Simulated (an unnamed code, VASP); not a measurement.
## Si4B in VASP and in the unnamed code

Contents of INCAR:

```
  PREC = Accurate
  ENCUT = 500
  EDIFF = 1E-7
  ISMEAR = 0
  SIGMA = 0.1
  LREAL = False
  LASPH = True
  NELM = 120
  ALGO = Normal
  ISIF = 3
  LWAVE = False
  LCHARG = False
  GGA = PE
  IBRION = 2
  NSW = 90
  EDIFFG = -0.04
  GGA_COMPAT = False
  NELMIN = 4
```

KPOINTS

```
regular mesh
0
Gamma
  4 4 4
```

The input POSCAR:

```
Si4B
1.0
    3.9989502900      0.0000000000      0.0000000000
    0.0000000000      3.9989502900      0.0000000000
    0.0000000000      0.0000000000      3.9989502900
Si B
4 1
Direct
    0.5000000000      0.5000000000      0.5000000000
    0.0000000000      0.5000000000      0.5000000000
    0.5000000000      0.0000000000      0.5000000000
    0.5000000000      0.5000000000      0.0000000000
    0.0000000000      0.0000000000      0.0000000000
```

Input for the unnamed code:

```yaml
crystal:
  lattice:
    - [3.99895029, 0.0, 0.0]
    - [0.0, 3.99895029, 0.0]
    - [0.0, 0.0, 3.99895029]
  atoms:
    - { symbol: Si, position: [0.5, 0.5, 0.5] }
    - { symbol: Si, position: [0.0, 0.5, 0.5] }
    - { symbol: Si, position: [0.5, 0.0, 0.5] }
    - { symbol: Si, position: [0.5, 0.5, 0.0] }
    - { symbol: B, position: [0.0, 0.0, 0.0] }
basis:
  ecutwfc: 420
kpoints:
  mp_grid: { grid: [4, 4, 4] }
hamiltonian:
  xc: pbe
scf:
  occupations: { method: gaussian, width: 0.1 }
  lower_state_search: "off"
output:
  forces: true
  stress: true
  eigenvalues: true
relax:
  adjacent_minimum: "off"
  f_tol: 0.04
  max_steps: 70
  cell: { stress_tol: 0.4 }
```

Change from the starting cell: species swapped into the Mn4N type (Pm-3m, No. 221).

Alike in both runs: task relaxation of cell and atoms; functional PBE; k mesh 4 × 4 × 4; occupations gaussian, width 0.1 eV; no spin polarisation.

```csv
,VASP,unnamed code
version,VASP 6.6.1,unnamed code
potentials or method,"VASP PAW PBE potentials, release 64 (Si, B)","scalar-relativistic, plane waves, PAW"
plane-wave cutoff (eV),500,420
valence electrons in the cell,19,19
```

VASP gave:

```
gap on the k mesh at the Fermi level, each at its own relaxed structure (eV)  : none
relaxed volume (Å³/atom)                                                      : 18.91
relaxed length of the cell vector where the two differ most in proportion (Å) : 4.555
```

Problem. What did the unnamed code give for the same quantities?

Solution. gap on the k mesh at the Fermi level, each at its own relaxed structure (eV): none; relaxed volume (Å³/atom): 18.88; relaxed length of the cell vector where the two differ most in proportion (Å): 4.554.

A gap of «none» marks a metal or a gap that the smearing closes.

The k mesh is coarse, so the values compare programs but aren't converged. Noted on VASP's run: the volume moved by over 15 %.

Cost of the runs:

|  | VASP | unnamed code |
| --- | --- | --- |
| wall time | not given | 8.7 s |
| run on | 1 core | 1 thread |
| processor | Intel Xeon (Emerald Rapids) | Intel Xeon at 2.7 GHz |
| launch command | `mpirun -np 1 vasp_std > vasp.out` | `dft run input.yaml --threads 1 --pin off --max-ram 2560MiB --backend cpu --events-out ev --progress --plain --runs-dir out` |

Each run was timed once on a shared host, so it is rough. The unnamed code's time covers its whole relaxation, of 6 steps. The unnamed code was a development build.
